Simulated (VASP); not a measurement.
# Hf (P6_3/mmc) in VASP: single point with LDA

Aim: the single point of Hf with LDA.

Program: VASP 6.6.1. These are calculated values, not measurements. Logs are shortened: lines on timing, memory, paths and dates and some standing lists are left out, and cuts for length are marked.

**1. The cell of the first run**

The structure is hexagonal, space group P6_3/mmc (No. 194). Conventional cell: a = 2.976 Å, b = 2.976 Å, c = 4.778 Å, α = 90.00°, β = 90.00°, γ = 120.00°. Within 3.9 Å of Hf (site symmetry -6m2) lie 12 Hf at 2.94 to 2.98 Å.

**2. Single point, LDA (18.33 Å³/atom)**

File INCAR:

```
SYSTEM = Hf
PREC     = Accurate       ! precision mode
ENCUT    = 500            ! plane-wave cutoff, eV
EDIFF    = 1E-6           ! SCF threshold, eV
ISMEAR   = -1             ! smearing method
SIGMA    = 0.08           ! smearing width, eV
LREAL    = .False.        ! projectors in reciprocal space
LASPH    = .True.         ! aspherical terms in the spheres
NELM     = 120            ! most SCF steps
ALGO     = Normal         ! electronic algorithm
ISIF     = 2              ! what is computed and relaxed
LWAVE    = .False.        ! write WAVECAR
LCHARG   = .True.         ! write CHGCAR
GGA      = CA             ! functional
LELF     = .True.         ! ELF
LVHAR    = .True.       
NBANDS   = 17             ! bands
GGA_COMPAT= .False.
```

File KPOINTS:

```
Automatic mesh
0
Gamma
  15 15 8
  0 0 0
```

File POSCAR:

```
Hf
1.0
    2.9764222139      0.0000000000      0.0000000000
   -1.4882111070      2.5776572496      0.0000000000
    0.0000000000      0.0000000000      4.7782143529
Hf
2
Direct
    0.3333333333      0.6666666667      0.2500000000
    0.6666666667      0.3333333333      0.7500000000
```

Potentials or basis: VASP PAW LDA potentials, release 64 (Hf_pv).

On the command line:

```console
$ cat potpaw_LDA.64/Hf_pv/POTCAR > POTCAR
$ mpirun -np 1 vasp_std > vasp.out
```

OUTCAR:

```text
SYSTEM = Hf
   PREC = Accurate
   ENCUT = 500
   EDIFF = 1E-6
   ISMEAR = -1
   LREAL = .False.
   LASPH = .True.
   NELM = 120
   ISIF = 2
   GGA = CA

 ion  position               nearest neighbor table
   1  0.333  0.667  0.250-   2 2.94   2 2.94   2 2.94   2 2.94   2 2.94   2 2.94
   2  0.667  0.333  0.750-   1 2.94   1 2.94   1 2.94   1 2.94   1 2.94   1 2.94

  LATTYP: Found a hexagonal cell.
 ALAT       =     2.9764222139
 C/A-ratio  =     1.6053550234

  Lattice vectors:

 A1 = (   2.9764222139,   0.0000000000,   0.0000000000)
 A2 = (  -1.4882111070,   2.5776572496,   0.0000000000)
 A3 = (   0.0000000000,   0.0000000000,   4.7782143529)

Analysis of symmetry for initial positions (statically):
=====================================================================
 Subroutine PRICEL returns:
 Original cell was already a primitive cell.

 Routine SETGRP: Setting up the symmetry group for a
 hexagonal supercell.

 Subroutine GETGRP returns: Found 24 space group operations
 (whereof 12 operations were pure point group operations)
 out of a pool of 24 trial point group operations.

The static configuration has the point symmetry D_3d.
 The point group associated with its full space group is D_6h.

Analysis of symmetry for dynamics (positions and initial velocities):
=====================================================================
 Subroutine PRICEL returns:
 Original cell was already a primitive cell.

 Routine SETGRP: Setting up the symmetry group for a
 hexagonal supercell.

 Subroutine GETGRP returns: Found 24 space group operations
 (whereof 12 operations were pure point group operations)
 out of a pool of 24 trial point group operations.

The dynamic configuration has the point symmetry D_3d.
 The point group associated with its full space group is D_6h.

 Subroutine INISYM returns: Found 24 space group operations
 (whereof 12 operations are pure point group operations),
 and found     1 'primitive' translations

----------------------------------------------------------------------------------------

                                     Primitive cell

  volume of cell :      36.6594

  direct lattice vectors                    reciprocal lattice vectors
     2.976422214  0.000000000  0.000000000     0.335973840  0.193974587  0.000000000
    -1.488211107  2.577657250  0.000000000     0.000000000  0.387949174  0.000000000
     0.000000000  0.000000000  4.778214353     0.000000000  0.000000000  0.209283202

  length of vectors
     2.976422214  2.976422214  4.778214353     0.387949174  0.387949174  0.209283202

  position of ions in fractional coordinates (direct lattice)
     0.333333333  0.666666667  0.250000000
     0.666666667  0.333333333  0.750000000

  ion indices of the primitive-cell ions
   primitive index   ion index
                 1           1
                 2           2

----------------------------------------------------------------------------------------

 KPOINTS: Automatic mesh

Automatic generation of k-mesh.
 Grid dimensions read from file:
 generate k-points for:   15   15    8

 Generating k-lattice:

  Cartesian coordinates                     Fractional coordinates (reciprocal lattice)
     0.022398256  0.012931639  0.000000000     0.066666667  0.000000000  0.000000000
     0.000000000  0.025863278  0.000000000     0.000000000  0.066666667  0.000000000
     0.000000000  0.000000000  0.026160400     0.000000000  0.000000000  0.125000000

  Length of vectors
     0.025863278  0.025863278  0.026160400

  Shift w.r.t. Gamma in fractional coordinates (k-lattice)
     0.000000000  0.000000000  0.000000000

 Subroutine IBZKPT returns following result:
 ===========================================

 Found    135 irreducible k-points:

 Following reciprocal coordinates:
            Coordinates               Weight
  0.000000  0.000000  0.000000      1.000000
  0.066667  0.000000  0.000000      6.000000
  0.133333  0.000000  0.000000      6.000000
  0.200000  0.000000  0.000000      6.000000
  0.266667  0.000000  0.000000      6.000000
  0.333333  0.000000  0.000000      6.000000
[... 16 lines left out ...]
  0.333333  0.200000  0.000000     12.000000
  0.400000  0.200000  0.000000      6.000000
 [... further k-points ...]
   k-points           NKPTS =    135   k-points in BZ     NKDIM =    135   number of bands    NBANDS=     17
   number of dos      NEDOS =    301   number of ions     NIONS =      2
   total plane-waves  NPLWV =  20736
   dimension x,y,z NGX =    24 NGY =   24 NGZ =   36
   dimension x,y,z NGXF=    48 NGYF=   48 NGZF=   72
   ions per type =               2
   NGX,Y,Z   is equivalent  to a cutoff of  13.41, 13.41, 12.53 a.u.
   NGXF,Y,Z  is equivalent  to a cutoff of  26.81, 26.81, 25.05 a.u.
 SYSTEM =  Hf
   PREC   = accura    normal or accurate (medium, high low for compatibility)
   ISTART =      0    job   : 0-new  1-cont  2-samecut
   ICHARG =      2    charge: 1-file 2-atom 10-const
   ISPIN  =      1    spin polarized calculation?
   LNONCOLLINEAR =      F non collinear calculations
   LSORBIT =      F    spin-orbit coupling
   LASPH  =      T    aspherical Exc in radial PAW
   ENCUT  =  500.0 eV  36.75 Ry    6.06 a.u.   5.43  5.43  8.71*2*pi/ulx,y,z
   NELM   =    120;   NELMIN=  2; NELMDL= -5     # of ELM steps
   EDIFF  = 0.1E-05   stopping-criterion for ELM
   LREAL  =      F    real-space projection
   EDIFFG = 0.1E-04   stopping-criterion for IOM
   NSW    =      0    number of steps for IOM
   IBRION =     -1    ionic relax: 0-MD 1-quasi-New 2-CG
   NFREE  =      0    steps in history (QN), initial steepest desc. (CG)
   ISIF   =      2    stress and relaxation
   ISYM   =      2    0-nonsym 1-usesym 2-fastsym
   POTIM  = 0.5000    time-step for ionic-motion
   TEBEG  =    0.0;   TEEND  =   0.0 temperature during run
   PSTRESS=    0.0 pullay stress
   NELECT =      20.0000    total number of electrons
   NUPDOWN=      -1.0000    fix difference up-down
   EMIN   =  10.00;   EMAX   =-10.00  energy-range for DOS
   EFERMI =   0.00;   METHOD = LEGACY
   ISMEAR =    -1;   SIGMA  =   0.08  broadening in eV -4-tet -1-fermi 0-gaus
   EFERMI_NEDOS =   21; number of points for ismear=-14 and -15
   IALGO  =     38    algorithm
   IMIX   =      4    mixing-type and parameters
     AMIX     =   0.40;   BMIX     =  1.00
     AMIX_MAG =   1.60;   BMIX_MAG =  1.00
  volume/ion in A,a.u.               =      18.33       123.69
  Fermi-wavevector in a.u.,A,eV,Ry     =   1.337693  2.527873 24.346564  1.789422
  Thomas-Fermi vector in A             =   2.466222
   LORBIT       =      0    0 simple, 1 ext, 2 COOP (PROOUT), +10 PAW based schemes
   GGA     = CA    functional components
   LHFCALC =     F    Hartree Fock is set to
   AEXX    =    0.0000 exact exchange contribution
   IVDW    =     0    specifies the selected vdW correction
   LEPSILON=     F    determine dielectric tensor
   LRPA    =     F    only Hartree local field effects (RPA)
 non-spin polarized calculation
  energy-cutoff  :      500.00
  volume of cell :       36.66
 maximum number of plane-waves:       966
 NGX is ok and might be reduce to    24

 number of electron      19.9999996 magnetization

 Free energy of the ion-electron system (eV)
  ---------------------------------------------------
  ext. energy  EPLUGINS =         0.00000000
  ---------------------------------------------------
  free energy    TOTEN  =       -21.13159671 eV

  energy without entropy =      -21.09701082  energy(sigma->0) =      -21.11430377

 E-fermi :   6.3008     XC(G=0): -12.4093

 val. band max:        6.2856123836   @ k =   0.4000   0.2000   0.2500
 cond. band min:       6.3055953329   @ k =   0.1333   0.0000   0.0000
 fundamental gap:      0.0199829493
 Fermi energy:         6.3008404544

 k-point     1 :       0.0000    0.0000    0.0000
  band No.  band energies     occupation
      1     -24.6571      2.00000
      2     -23.2447      2.00000
      3     -23.2447      2.00000
      4     -23.0271      2.00000
      5     -23.0236      2.00000
      6     -23.0236      2.00000
[... 9 lines left out ...]
     16       9.4010      0.00000
     17      12.7054      0.00000

 k-point     2 :       0.0667    0.0000    0.0000
  band No.  band energies     occupation
      1     -24.6351      2.00000
      2     -23.2974      2.00000
      3     -23.2616      2.00000
      4     -23.0793      2.00000
      5     -23.0363      2.00000
      6     -23.0304      2.00000
[... 9 lines left out ...]
     16       9.2273      0.00000
     17      12.8547      0.00000

 k-point     3 :       0.1333    0.0000    0.0000
  band No.  band energies     occupation
      1     -24.5709      2.00000
      2     -23.4458      2.00000
      3     -23.3080      2.00000
      4     -23.2324      2.00000
      5     -23.0640      2.00000
      6     -23.0504      2.00000
[... 9 lines left out ...]
     16       9.0821      0.00000
     17      13.1932      0.00000

 k-point     4 :       0.2000    0.0000    0.0000
  band No.  band energies     occupation
      1     -24.4700      2.00000
      2     -23.6626      2.00000
      3     -23.4472      2.00000
      4     -23.3734      2.00000
      5     -23.1108      2.00000
      6     -23.0819      2.00000
[... 9 lines left out ...]
     16       9.8334      0.00000
     17      13.5545      0.00000
[... 343 lines left out ...]
      1     -24.1676      2.00000
      2     -24.0321      2.00000
      3     -24.0257      2.00000
      4     -23.6563      2.00000
      5     -23.4018      2.00000
      6     -23.3726      2.00000
[... 9 lines left out ...]
     16      13.4231      0.00000
     17      14.2644      0.00000

 k-point    23 :       0.3333    0.2000    0.0000
  band No.  band energies     occupation
      1     -24.2670      2.00000
      2     -24.0410      2.00000
      3     -23.9019      2.00000
      4     -23.7654      2.00000
      5     -23.4658      2.00000
      6     -23.4572      2.00000
[... 9 lines left out ...]
     16      13.3814      0.00000
     17      15.0757      0.00000

 k-point    24 :       0.4000    0.2000    0.0000
  band No.  band energies     occupation
      1     -24.3015      2.00000
      2     -24.0339      2.00000
      3     -23.8415      2.00000
      4     -23.8150      2.00000
      5     -23.5153      2.00000
      6     -23.4761      2.00000
[... 9 lines left out ...]
     16      13.3656      0.00000
     17      14.5349      0.00000

 [... further k-points ...]

------------------------ aborting loop because EDIFF is reached ----------------------------------------

  FORCE on cell =-STRESS in cart. coord.  units (eV):
  Direction    XX          YY          ZZ          XY          YZ          ZX
  --------------------------------------------------------------------------------------
  -------------------------------------------------------------------------------------
  Total        4.3884588      4.3884588      4.3835789     -0.0000000      0.0000000      0.0000000
  in kB      191.7949954    191.7949953    191.5817230     -0.0000000      0.0000000      0.0000000
  external PRESSURE =     191.7239046 kB  Pullay stress =       0.0000000 kB

 VOLUME and BASIS-vectors are now :
 -----------------------------------------------------------------------------
  energy-cutoff  :      500.00
  volume of cell :       36.66
      direct lattice vectors                 reciprocal lattice vectors
     2.976422214  0.000000000  0.000000000     0.335973840  0.193974587  0.000000000
    -1.488211107  2.577657250  0.000000000     0.000000000  0.387949174  0.000000000
     0.000000000  0.000000000  4.778214353     0.000000000  0.000000000  0.209283202

 POSITION                                       TOTAL-FORCE (eV/Angst)
 -----------------------------------------------------------------------------------
     -0.00000      1.71844      1.19455         0.000000     -0.000000      0.000000
      1.48821      0.85922      3.58366        -0.000000      0.000000      0.000000
 -----------------------------------------------------------------------------------
    total drift:                                0.000000     -0.000000      0.000000

  FREE ENERGIE OF THE ION-ELECTRON SYSTEM (eV)
  ---------------------------------------------------
  free  energy   TOTEN  =       -21.1315967120 eV

  energy  without entropy=      -21.0970108226  energy(sigma->0) =      -21.11430377
```

Wall time 57 s (1 thread of Intel Xeon 8481C, shared host); peak memory 0.19 GiB.

What came out:

```
Free energy            : -21.1316 eV
Pressure               : 19.2 GPa
Band gap on the k mesh : zero (bands 10 and 11 overlap by 1.66 eV)
```

Caveat: the cell stands under pressure; spin-orbit coupling is left out, which moves the levels of the heavy elements.
